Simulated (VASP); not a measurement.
# GaN (Cc) in VASP: notebook, part 2 of 2

VASP 6.6.1. The steps go on from the part before.

## (5) Single point, PBE (mode 7 (547.4 1/cm) frozen in, largest displacement +0.188 Å)

INCAR

```
SYSTEM = GaN
PREC = Accurate
ENCUT = 520
EDIFF = 1E-6
ISMEAR = 0
SIGMA = 0.05
LREAL = .FALSE.
LASPH = .TRUE.
NELM = 60
ALGO = Normal
ISIF = 2
LWAVE = .FALSE.
LCHARG = .FALSE.
GGA = PE
NBANDS = 26
```

KPOINTS

```
Automatic mesh
0
G
  12 12 6
  0 0 0
```

POSCAR

```
GaN
1.0
    3.1799996605      0.0000000000      0.0000000000
   -1.5899998303      2.7539604900      0.0000000000
    0.0000000000      0.0000000000      5.1660000000
Ga N
2 2
Direct
    0.3214881098      0.6666666667      0.0000000000
    0.6548214431      0.3333333333      0.5000000000
    0.3922956038      0.6666666667      0.3750000000
    0.7256289371      0.3333333333      0.8750000000
```

Command:

```bash
> cat potpaw_PBE.64/Ga_d/POTCAR potpaw_PBE.64/N/POTCAR > POTCAR
> mpirun -np 1 vasp_std > vasp.out
```

It took 6.3 min on 1 thread of Intel Xeon 8259CL, shared host; peak memory 0.34 GiB.

The run converged. Its results:

- Free energy: -23.6176 eV
- Pressure: 12.6 GPa
- Largest force: 3.373 eV/Å
- Band gap on the k mesh: 1.74 eV, direct

Forces in eV/Å, atoms in the order of the input:
```
Ga   3.078  1.133  0.695
Ga   3.078 -1.133  0.695
N   -3.078  1.193 -0.695
N   -3.078 -1.193 -0.695
```

Stress tensor (GPa, compression positive):
```
17.15  0.00 10.19
 0.00 10.99  0.00
10.19  0.00  9.64
```

Levels at points of the mesh, in eV from the valence-band top:
| k point | band 16 | band 17 | band 18 | band 19 | band 20 | band 21 |
| --- | --- | --- | --- | --- | --- | --- |
| (0.00, 0.00, 0.00) | -0.37 | -0.11 | 0.00 | 1.74 | 3.99 | 8.89 |
| (0.50, 0.00, 0.00) | -2.99 | -2.55 | -1.16 | 4.62 | 5.44 | 5.75 |
| (0.00, 0.50, 0.00) | -2.68 | -2.65 | -0.98 | 4.48 | 5.11 | 5.72 |
| (0.00, 0.00, 0.50) | -1.28 | -0.30 | -0.30 | 4.07 | 4.07 | 8.10 |
| (0.50, 0.00, 0.50) | -2.36 | -1.92 | -1.82 | 3.90 | 4.38 | 7.12 |
| (0.00, 0.50, 0.50) | -2.64 | -1.61 | -1.61 | 4.06 | 4.06 | 7.32 |

Caveat: the cell differs from its parent crystal (mode 7 (547.4 1/cm) frozen in, largest displacement +0.188 Å); forces of over 1 eV/Å act on the atoms, so gaps and moduli don't describe the material at rest.

## (6) Single point, PBE (mode 7 (547.4 1/cm) frozen in, largest displacement +0.113 Å)

INCAR

```
PREC     = Accurate       # precision mode
ENCUT    = 520            # plane-wave cutoff, eV
EDIFF    = 1E-6           # SCF threshold, eV
ISMEAR   = 0              # smearing method
SIGMA    = 0.05           # smearing width, eV
LREAL    = F              # projectors in reciprocal space
LASPH    = T              # aspherical terms in the spheres
NELM     = 60             # most SCF steps
ALGO     = Normal         # electronic algorithm
ISIF     = 2              # what is computed and relaxed
LWAVE    = F              # write WAVECAR
LCHARG   = F              # write CHGCAR
GGA      = PE             # functional
NBANDS   = 26             # bands
```

KPOINTS

```
regular mesh
0
Gamma
  12 12 6
```

POSCAR

```
GaN
1.0
    3.1799996605      0.0000000000      0.0000000000
   -1.5899998303      2.7539604900      0.0000000000
    0.0000000000      0.0000000000      5.1660000000
Ga N
2 2
Direct
    0.3262261992      0.6666666667      0.0000000000
    0.6595595325      0.3333333333      0.5000000000
    0.3687106956      0.6666666667      0.3750000000
    0.7020440289      0.3333333333      0.8750000000
```

Potentials or basis: VASP PAW PBE potentials, release 64 (Ga_d, N).

Command:

```bash
> cat potpaw_PBE.64/Ga_d/POTCAR potpaw_PBE.64/N/POTCAR > POTCAR
> mpirun -np 1 vasp_std > vasp.out
```

OUTCAR:

```text
PREC = Accurate
   ENCUT = 520
   EDIFF = 1E-6
   ISMEAR = 0
   LREAL = F
   LASPH = T
   NELM = 60
   ISIF = 2
   GGA = PE

 ion  position               nearest neighbor table
   1  0.326  0.667  0.000-   4 1.84   3 1.94   4 1.95   4 2.06
   2  0.660  0.333  0.500-   3 1.84   4 1.94   3 1.95   3 2.06
   3  0.369  0.667  0.375-   2 1.84   1 1.94   2 1.95   2 2.06
   4  0.702  0.333  0.875-   1 1.84   2 1.94   1 1.95   1 2.06

  LATTYP: Found a hexagonal cell.
 ALAT       =     3.1799996605
 C/A-ratio  =     1.6245284753

  Lattice vectors:

 A1 = (   3.1799996605,   0.0000000000,   0.0000000000)
 A2 = (  -1.5899998303,   2.7539604900,   0.0000000000)
 A3 = (   0.0000000000,   0.0000000000,   5.1660000000)

Analysis of symmetry for initial positions (statically):
=====================================================================
 Subroutine PRICEL returns:
 Original cell was already a primitive cell.

 Routine SETGRP: Setting up the symmetry group for a
 hexagonal supercell.

 Subroutine GETGRP returns: Found  2 space group operations
 (whereof  1 operations were pure point group operations)
 out of a pool of 24 trial point group operations.

The static configuration has the point symmetry C_1 .
 The point group associated with its full space group is C_1h.

Analysis of symmetry for dynamics (positions and initial velocities):
=====================================================================
 Subroutine PRICEL returns:
 Original cell was already a primitive cell.

 Routine SETGRP: Setting up the symmetry group for a
 hexagonal supercell.

 Subroutine GETGRP returns: Found  2 space group operations
 (whereof  1 operations were pure point group operations)
 out of a pool of 24 trial point group operations.

The dynamic configuration has the point symmetry C_1 .
 The point group associated with its full space group is C_1h.

[... 112 lines left out ...]
   PSTRESS=    0.0 pullay stress
   NELECT =      36.0000    total number of electrons
   NUPDOWN=      -1.0000    fix difference up-down
   EMIN   =  10.00;   EMAX   =-10.00  energy-range for DOS
   EFERMI =   0.00;   METHOD = LEGACY
   ISMEAR =     0;   SIGMA  =   0.05  broadening in eV -4-tet -1-fermi 0-gaus
   EFERMI_NEDOS =   21; number of points for ismear=-14 and -15
   IALGO  =     38    algorithm
   IMIX   =      4    mixing-type and parameters
     AMIX     =   0.40;   BMIX     =  1.00
     AMIX_MAG =   1.60;   BMIX_MAG =  1.00
  volume/ion in A,a.u.               =      11.31        76.33
  Fermi-wavevector in a.u.,A,eV,Ry     =   1.517036  2.866783 31.312431  2.301399
  Thomas-Fermi vector in A             =   2.626346
   LORBIT       =      0    0 simple, 1 ext, 2 COOP (PROOUT), +10 PAW based schemes
   GGA     = PE    functional components
   LHFCALC =     F    Hartree Fock is set to
   AEXX    =    0.0000 exact exchange contribution
   IVDW    =     0    specifies the selected vdW correction
   LEPSILON=     F    determine dielectric tensor
   LRPA    =     F    only Hartree local field effects (RPA)
 non-spin polarized calculation
 Gauss-broadening in eV      SIGMA  =   0.05
  energy-cutoff  :      520.00
  volume of cell :       45.24
 maximum number of plane-waves:      1236
   NGX = 11   NGY = 11   NGZ = 19

 number of electron      35.9999998 magnetization

 Free energy of the ion-electron system (eV)
  ---------------------------------------------------
  ext. energy  EPLUGINS =         0.00000000
  ---------------------------------------------------
  free energy    TOTEN  =       -24.05072186 eV

  energy without entropy =      -24.05072186  energy(sigma->0) =      -24.05072186

 E-fermi :   5.8372     XC(G=0): -11.7221

 val. band max:        5.5734297366   @ k =   0.0000   0.0000   0.0000
 cond. band min:       7.4057664570   @ k =   0.0000   0.0000   0.0000
 fundamental gap:      1.8323367204
 Fermi energy:         5.8371867792

 k-point     1 :       0.0000    0.0000    0.0000
  band No.  band energies     occupation
      1     -10.7000      2.00000
      2      -9.7358      2.00000
      3      -8.0649      2.00000
      4      -8.0424      2.00000
      5      -7.9995      2.00000
      6      -7.9770      2.00000
[... 685 lines left out ...]
     25      17.1370      0.00000
     26      18.9124      0.00000

 [... further k-points ...]
[... 5 lines left out ...]
  --------------------------------------------------------------------------------------
  -------------------------------------------------------------------------------------
  Total        2.9564439      2.2847029      2.5507173     -0.0000000      0.0000000      1.6215433
  in kB      104.6986397     80.9097995     90.3303586     -0.0000000      0.0000000     57.4248606
  external PRESSURE =      91.9795993 kB  Pullay stress =       0.0000000 kB

 VOLUME and BASIS-vectors are now :
 -----------------------------------------------------------------------------
  energy-cutoff  :      520.00
  volume of cell :       45.24
      direct lattice vectors                 reciprocal lattice vectors
     3.179999661  0.000000000  0.000000000     0.314465442  0.181556708  0.000000000
    -1.589999830  2.753960490  0.000000000     0.000000000  0.363113416  0.000000000
     0.000000000  0.000000000  5.166000000     0.000000000  0.000000000  0.193573364

 POSITION                                       TOTAL-FORCE (eV/Angst)
 -----------------------------------------------------------------------------------
     -0.02260      1.83597      0.00000         1.759601      0.399149      0.158090
      1.56740      0.91799      2.58300         1.759601     -0.399149      0.158090
      0.11250      1.83597      1.93725        -1.759601      0.421422     -0.158090
      1.70250      0.91799      4.52025        -1.759601     -0.421422     -0.158090
 -----------------------------------------------------------------------------------
    total drift:                               -0.000441     -0.000006     -0.000277

  FREE ENERGIE OF THE ION-ELECTRON SYSTEM (eV)
  ---------------------------------------------------
  free  energy   TOTEN  =       -24.0507218555 eV

  energy  without entropy=      -24.0507218555  energy(sigma->0) =      -24.05072186
```

OSZICAR:

```text
N       E                     dE             d eps       ncg     rms          rms(c)
DAV:   1     0.279711434797E+03    0.27971E+03   -0.17584E+04 13868   0.259E+03
DAV:   2     0.774804038507E+01   -0.27196E+03   -0.25673E+03 13632   0.491E+02
DAV:   3    -0.270234625328E+02   -0.34772E+02   -0.34271E+02 15028   0.143E+02
DAV:   4    -0.281673327707E+02   -0.11439E+01   -0.11392E+01 14904   0.279E+01
DAV:   5    -0.281911152088E+02   -0.23782E-01   -0.23762E-01 15560   0.389E+00    0.111E+01
DAV:   6    -0.239678482437E+02    0.42233E+01   -0.10363E+01 20852   0.507E+01    0.309E+00
DAV:   7    -0.240703429012E+02   -0.10249E+00   -0.14902E+00 13378   0.923E+00    0.274E+00
DAV:   8    -0.240652582450E+02    0.50847E-02   -0.15362E-01 20830   0.540E+00    0.807E-01
DAV:   9    -0.240501272072E+02    0.15131E-01   -0.51727E-02 20848   0.387E+00    0.331E-01
DAV:  10    -0.240507755835E+02   -0.64838E-03   -0.42132E-03 13284   0.457E-01    0.633E-02
DAV:  11    -0.240507189819E+02    0.56602E-04   -0.48627E-04 19160   0.409E-01    0.343E-02
DAV:  12    -0.240507193630E+02   -0.38110E-06   -0.54427E-05 15580   0.731E-02    0.661E-03
DAV:  13    -0.240507218582E+02   -0.24952E-05   -0.11490E-05 18166   0.292E-02    0.825E-03
DAV:  14    -0.240507218555E+02    0.27094E-08   -0.14888E-06 10278   0.107E-02
   1 F= -.24050722E+02 E0= -.24050722E+02  d E =-.268362E-16
```

stdout:

```text
POSCAR found type information on POSCAR GaN
 POSCAR found :  2 types and       4 ions
 scaLAPACK will be used
 LDA part: xc-table for (Slater+PW92), standard interpolation
 POSCAR, INCAR and KPOINTS ok, starting setup
 FFT: planning ... GRIDC
 FFT: planning ... GRID_SOFT
 FFT: planning ... GRID
 WAVECAR not read
 entering main loop
```

Wall time 6.1 min (1 thread of Intel Xeon 8259CL, shared host); peak memory 0.34 GiB.

What came out:

| Quantity | Value |
| --- | --- |
| Free energy | -24.0507 eV |
| Pressure | 9.2 GPa |
| Largest force | 1.816 eV/Å |
| Band gap on the k mesh | 1.83 eV, direct |

Forces in eV/Å, atoms in the order of the input:
```
Ga   1.760  0.399  0.158
Ga   1.760 -0.399  0.158
N   -1.760  0.421 -0.158
N   -1.760 -0.421 -0.158
```

Stress tensor (GPa, compression positive):
```
10.47  0.00  5.74
 0.00  8.09  0.00
 5.74  0.00  9.03
```

Caveat: the cell differs from its parent crystal (mode 7 (547.4 1/cm) frozen in, largest displacement +0.113 Å); forces of over 1 eV/Å act on the atoms, so gaps and moduli don't describe the material at rest.
